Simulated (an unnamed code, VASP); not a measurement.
# Two plane-wave programs on Nb

```
Nb
1.0
    -1.62311    1.62311    1.62311
     1.62311   -1.62311    1.62311
     1.62311    1.62311   -1.62311
Nb
1
Direct
  0.00000 0.00000 0.00000
```

Alike in both runs: task single point; functional LDA; k mesh 14 × 14 × 14; occupations methfessel-paxton of order 1, width 0.2 eV; no spin polarisation.

|  | VASP | unnamed code |
| --- | --- | --- |
| version | VASP 6.6.1 | unnamed code |
| potentials or method | VASP PAW LDA potentials, release 64 (Nb_sv), cutoff 520 eV | plane waves (420 eV) with PAW, scalar-relativistic |
| valence electrons in the cell | 13 | 13 |

```csv
,VASP,unnamed code,unnamed code less VASP
pressure (GPa),0.0,0.2,+0.14
```

LDA's correlation is that of Perdew and Zunger in VASP and of Perdew and Wang (1992) in the unnamed code.

How long it took:

- unnamed code: 0.74 s of wall time on 2 threads of an Arm Neoverse V2, started by `dft run input.yaml --threads 2 --pin off --max-ram 5120MiB --backend cpu --events-out ev --progress --plain --runs-dir out`.

Each run was timed once on a shared host, so it is rough. A run may also have computed things that aren't shown. The unnamed code was a development build.
